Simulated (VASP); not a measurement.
# WS2 in VASP: further runs

The runs below take WS2 through single point, with PBE+D3(BJ).

Everything below comes from runs of VASP 6.6.1. Logs are shortened: lines on timing, memory, paths and dates and some standing lists are left out, and cuts for length are marked.

### Step 1. The cell of the first run

The cell holds a slab with vacuum, 3 atoms: a = 3.160 Å, b = 3.160 Å, c = 20.252 Å, α = 90.00°, β = 90.00°, γ = 120.00°.

### Step 2. Single point, PBE+D3(BJ)

The input, INCAR:

```
SYSTEM = WS2
ALGO     = Normal         ! electronic algorithm
DIPOL    = 0.5 0.5 0.275
EDIFF    = 1E-6           ! SCF threshold, eV
ENCUT    = 400            ! plane-wave cutoff, eV
GGA      = PE             ! functional
GGA_COMPAT= .False.      
IDIPOL   = 3            
ISIF     = 2              ! what is computed and relaxed
ISMEAR   = 0              ! smearing method
IVDW     = 12             ! dispersion correction
LASPH    = .True.         ! aspherical terms in the spheres
LCHARG   = .False.        ! write CHGCAR
LDIPOL   = .True.       
LREAL    = .False.        ! projectors in reciprocal space
LWAVE    = .False.        ! write WAVECAR
NBANDS   = 20             ! bands
NELM     = 120            ! most SCF steps
NELMDL   = -8           
PREC     = Accurate       ! precision mode
SIGMA    = 0.05           ! smearing width, eV
```

The input, KPOINTS:

```
k-points
0
Gamma
  9 9 1
  0 0 0
```

The input, POSCAR:

```
WS2
1.0
    3.1595945778      0.0000000000      0.0000000000
   -1.5797972889      2.7362891701      0.0000000000
    0.0000000000      0.0000000000     20.2518812979
W S
1 2
Direct
    0.0000000000      0.0000000000      0.2753295147
    0.3333333333      0.6666666667      0.3531465148
    0.3333333333      0.6666666667      0.1975125146
```

Potentials or basis: VASP PAW PBE potentials, release 64 (W_sv, S).

Launch:

```console
$ cat potpaw_PBE.64/W_sv/POTCAR potpaw_PBE.64/S/POTCAR > POTCAR
$ mpirun -np 1 vasp_std > vasp.out
```

OUTCAR:

```text
SYSTEM = WS2
   EDIFF = 1E-6
   ENCUT = 400
   GGA = PE
   ISIF = 2
   ISMEAR = 0
   IVDW = 12
   LASPH = .True.
   LREAL = .False.
   NELM = 120
   NELMDL = -8
   PREC = Accurate
 IVDW          = 12

 ion  position               nearest neighbor table
   1  0.000  0.000  0.275-   3 2.41   2 2.41   3 2.41   2 2.41   3 2.41   2 2.41
   2  0.333  0.667  0.353-   1 2.41   1 2.41   1 2.41
   3  0.333  0.667  0.198-   1 2.41   1 2.41   1 2.41

  LATTYP: Found a hexagonal cell.
 ALAT       =     3.1595945778
 C/A-ratio  =     6.4096455413

  Lattice vectors:

 A1 = (   3.1595945778,   0.0000000000,   0.0000000000)
 A2 = (  -1.5797972889,   2.7362891701,   0.0000000000)
 A3 = (   0.0000000000,   0.0000000000,  20.2518812979)

Analysis of symmetry for initial positions (statically):
=====================================================================
 Subroutine PRICEL returns:
 Original cell was already a primitive cell.

 Routine SETGRP: Setting up the symmetry group for a
 hexagonal supercell.

 Subroutine GETGRP returns: Found 12 space group operations
 (whereof  6 operations were pure point group operations)
 out of a pool of 24 trial point group operations.

The static configuration has the point symmetry C_3v.
 The point group associated with its full space group is D_3h.

Analysis of symmetry for dynamics (positions and initial velocities):
=====================================================================
 Subroutine PRICEL returns:
 Original cell was already a primitive cell.

 Routine SETGRP: Setting up the symmetry group for a
 hexagonal supercell.

 Subroutine GETGRP returns: Found 12 space group operations
 (whereof  6 operations were pure point group operations)
 out of a pool of 24 trial point group operations.

The dynamic configuration has the point symmetry C_3v.
 The point group associated with its full space group is D_3h.

 Subroutine INISYM returns: Found 12 space group operations
 (whereof  6 operations are pure point group operations),
 and found     1 'primitive' translations

----------------------------------------------------------------------------------------

                                     Primitive cell

  volume of cell :     175.0889

  direct lattice vectors                    reciprocal lattice vectors
     3.159594578  0.000000000  0.000000000     0.316496302  0.182729225  0.000000000
    -1.579797289  2.736289170  0.000000000     0.000000000  0.365458450  0.000000000
     0.000000000  0.000000000 20.251881298     0.000000000  0.000000000  0.049378129

[... 79 lines left out ...]
   ISYM   =      2    0-nonsym 1-usesym 2-fastsym
   POTIM  = 0.5000    time-step for ionic-motion
   TEBEG  =    0.0;   TEEND  =   0.0 temperature during run
   PSTRESS=    0.0 pullay stress
   NELECT =      26.0000    total number of electrons
   NUPDOWN=      -1.0000    fix difference up-down
   EMIN   =  10.00;   EMAX   =-10.00  energy-range for DOS
   EFERMI =   0.00;   METHOD = LEGACY
   ISMEAR =     0;   SIGMA  =   0.05  broadening in eV -4-tet -1-fermi 0-gaus
   EFERMI_NEDOS =   21; number of points for ismear=-14 and -15
   IALGO  =     38    algorithm
   IMIX   =      4    mixing-type and parameters
     AMIX     =   0.40;   BMIX     =  1.00
     AMIX_MAG =   1.60;   BMIX_MAG =  1.00
  volume/ion in A,a.u.               =      58.36       393.85
  Fermi-wavevector in a.u.,A,eV,Ry     =   0.866921  1.638244 10.225495  0.751553
  Thomas-Fermi vector in A             =   1.985380
   LORBIT       =      0    0 simple, 1 ext, 2 COOP (PROOUT), +10 PAW based schemes
   GGA     = PE    functional components
   LHFCALC =     F    Hartree Fock is set to
   AEXX    =    0.0000 exact exchange contribution
   IVDW    =    12    specifies the selected vdW correction
   LEPSILON=     F    determine dielectric tensor
   LRPA    =     F    only Hartree local field effects (RPA)
 non-spin polarized calculation
 Gauss-broadening in eV      SIGMA  =   0.05
  energy-cutoff  :      400.00
  volume of cell :      175.09
 maximum number of plane-waves:      3201
 NGX is ok and might be reduce to    24
   NGX = 11   NGY = 11   NGZ = 67

 dipolmoment           0.000000      0.000000      0.000003 electrons x Angstroem

 number of electron      25.9999999 magnetization

 dipolmoment           0.000000      0.000000     -0.000001 electrons x Angstroem

 Free energy of the ion-electron system (eV)
  ---------------------------------------------------
  ext. energy  EPLUGINS =         0.00000000
  ---------------------------------------------------
  free energy    TOTEN  =       -23.66512325 eV

  energy without entropy =      -23.66512325  energy(sigma->0) =      -23.66512325

 E-fermi :  -1.4525     XC(G=0):  -3.8475

 val. band max:       -1.8531404620   @ k =   0.3333   0.3333   0.0000
 cond. band min:       0.0691957066   @ k =   0.3333   0.3333   0.0000
 fundamental gap:      1.9223361686
 Fermi energy:        -1.4524888843

 k-point     1 :       0.0000    0.0000    0.0000
  band No.  band energies     occupation
      1     -75.8614      2.00000
      2     -40.1120      2.00000
      3     -39.9381      2.00000
      4     -39.9381      2.00000
      5     -16.6765      2.00000
      6     -15.0521      2.00000
[... 265 lines left out ...]
     19       5.3043      0.00000
     20       7.4827      0.00000

------------------------ aborting loop because EDIFF is reached ----------------------------------------

 vacuum level on the upper side and lower side of the slab       (xc-potential included)        -0.237        -0.237

 Edisp (eV)   -0.93081

 E8    (eV) :    -0.4184

  FORCE on cell =-STRESS in cart. coord.  units (eV):
  Direction    XX          YY          ZZ          XY          YZ          ZX
  --------------------------------------------------------------------------------------
  -------------------------------------------------------------------------------------
  Total      -0.01383    -0.01383    -0.01430     0.00000     0.00000     0.00000
  in kB      -0.12660    -0.12660    -0.13087     0.00000     0.00000     0.00000
  external pressure =       -0.13 kB  Pullay stress =        0.00 kB

 VOLUME and BASIS-vectors are now :
 -----------------------------------------------------------------------------
  energy-cutoff  :      400.00
  volume of cell :      175.09
      direct lattice vectors                 reciprocal lattice vectors
     3.159594578  0.000000000  0.000000000     0.316496302  0.182729225  0.000000000
    -1.579797289  2.736289170  0.000000000     0.000000000  0.365458450  0.000000000
     0.000000000  0.000000000 20.251881298     0.000000000  0.000000000  0.049378129

 POSITION                                       TOTAL-FORCE (eV/Angst)
 -----------------------------------------------------------------------------------
      0.00000      0.00000      5.57594         0.000000     -0.000000      0.000000
     -0.00000      1.82419      7.15188        -0.000000      0.000000      0.006015
     -0.00000      1.82419      4.00000        -0.000000      0.000000     -0.006015
 -----------------------------------------------------------------------------------
    total drift:                                0.000000     -0.000000     -0.000068

  FREE ENERGIE OF THE ION-ELECTRON SYSTEM (eV)
  ---------------------------------------------------
  free  energy   TOTEN  =       -24.5959362777 eV

  energy  without entropy=      -24.5959362777  energy(sigma->0) =      -24.59593628

 vacuum level on the upper side and lower side of the slab         3.614         3.614
```

OSZICAR:

```text
N       E                     dE             d eps       ncg     rms          rms(c)
DAV:   1     0.159568779959E+03    0.15957E+03   -0.12419E+04   576   0.863E+02
DAV:   2    -0.122373318623E+02   -0.17181E+03   -0.16898E+03   652   0.230E+02
DAV:   3    -0.248235059546E+02   -0.12586E+02   -0.12520E+02   644   0.615E+01
[... 17 lines left out ...]
DAV:  21    -0.236651104843E+02   -0.88898E-05   -0.15198E-06   524   0.446E-03    0.974E-03
DAV:  22    -0.236651129015E+02   -0.24172E-05   -0.19201E-07   468   0.214E-03    0.715E-03
DAV:  23    -0.236651181244E+02   -0.52230E-05   -0.19805E-07   432   0.179E-03    0.155E-03
DAV:  24    -0.236651225083E+02   -0.43839E-05   -0.22188E-07   476   0.186E-03    0.627E-03
DAV:  25    -0.236651232496E+02   -0.74131E-06   -0.35504E-08   376   0.103E-03
   1 F= -.24595936E+02 E0= -.24595936E+02  d E =-.906707E-31
```

Run time: 85 s. Hardware: 1 thread of Intel Xeon (Emerald Rapids), shared host; peak memory 0.27 GiB.

Results:

* Free energy: -24.5959 eV
* Largest force: 0.006 eV/Å
* Band gap on the k mesh: 1.92 eV
* Dispersion energy per atom: -0.310 eV

Forces on the atoms (eV/Å):
```
W    0.000  0.000  0.000
S    0.000  0.000  0.006
S    0.000  0.000 -0.006
```

Caveat: spin-orbit coupling is left out, which moves the levels of the heavy elements.

### Step 3. Single point, PBE+D3(BJ)

The input, INCAR:

```
SYSTEM = WS2
  PREC = Accurate
  ENCUT = 400
  EDIFF = 1E-6
  ISMEAR = 0
  SIGMA = 0.05
  LREAL = .FALSE.
  LASPH = .TRUE.
  NELM = 120
  ALGO = Normal
  ISIF = 2
  LWAVE = .FALSE.
  LCHARG = .FALSE.
  LDIPOL = .TRUE.
  IDIPOL = 3
  DIPOL = 0.5 0.5 0.275
  GGA = PE
  IVDW = 12
  ISYM = 0
  NBANDS = 20
  GGA_COMPAT = .FALSE.
  NELMDL = -8
```

The input, KPOINTS:

```
regular mesh
0
G
  9 9 1
  0 0 0
```

POSCAR is that of step 2.

Potentials or basis: VASP PAW PBE potentials, release 64 (W_sv, S).

Launch:

```console
$ cat potpaw_PBE.64/W_sv/POTCAR potpaw_PBE.64/S/POTCAR > POTCAR
$ mpirun -np 1 vasp_std > vasp.out
```

It took 2.7 min on 1 thread of Intel Xeon 8481C, shared host; peak memory 0.32 GiB.

The run converged. Its results:

* Free energy: -24.5959 eV
* Largest force: 0.006 eV/Å
* Band gap on the k mesh: 1.92 eV
* Dispersion energy per atom: -0.310 eV

Forces on the atoms (eV/Å):
```
W    0.000  0.000  0.000
S    0.000  0.000  0.006
S    0.000  0.000 -0.006
```

Levels at points of the mesh, in eV from the valence-band top:
```tsv
k point	band 10	band 11	band 12	band 13	band 14	band 15	band 16	band 17
(0.00, 0.00, 0.00)	-2.21	-1.57	-1.57	-0.14	2.94	2.94	3.07	3.07
```

Caveat: spin-orbit coupling is left out, which moves the levels of the heavy elements.
